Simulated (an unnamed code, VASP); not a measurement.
**Two plane-wave programs on Si2Ge3**

```
CELL_PARAMETERS angstrom
4.01093 0.00000 0.00000
0.00000 4.01093 0.00000
0.00000 0.00000 6.44339
ATOMIC_POSITIONS crystal
Si 0.00000 0.00000 0.77615
Si 0.00000 0.00000 0.22385
Ge 0.50000 0.50000 0.19773
Ge 0.50000 0.50000 0.80227
Ge 0.00000 0.00000 0.00000
```

Alike in both runs: task relaxation of cell and atoms; functional PBE; k mesh 4 × 4 × 4; occupations gaussian, width 0.1 eV; no spin polarisation.

|  | VASP | unnamed code |
| --- | --- | --- |
| version | VASP 6.6.1 | unnamed code |
| potentials or method | VASP PAW PBE potentials, release 64 (Si, Ge_d) | scalar-relativistic, plane waves, PAW |
| plane-wave cutoff (eV) | 600 | 420 |
| valence electrons in the cell | 50 | 50 |

```csv
,VASP,unnamed code,unnamed code less VASP
"gap on the k mesh at the Fermi level, each at its own relaxed structure (eV)",none,none,-
relaxed volume (Å³/atom),18.71,19.21,+0.509
relaxed length of the cell vector where the two differ most in proportion (Å),8.569,7.888,-0.6805
```

A gap of «none» marks a metal or a gap that the smearing closes. One of these differences is far larger than is usual between the two programs; its cause wasn't traced.

The k mesh is coarse, so the values compare programs but aren't converged.

How long it took:

- unnamed code: 51 s of wall time on 1 thread of an Arm Neoverse V2, started by `dft run input.yaml --threads 1 --pin off --max-ram 2560MiB --backend cpu --events-out ev --progress --plain --runs-dir out`.

Each run was timed once on a shared host, so it is rough. The unnamed code's time covers its whole relaxation, of 16 steps. The unnamed code was a development build. These times show the scale of the cost.
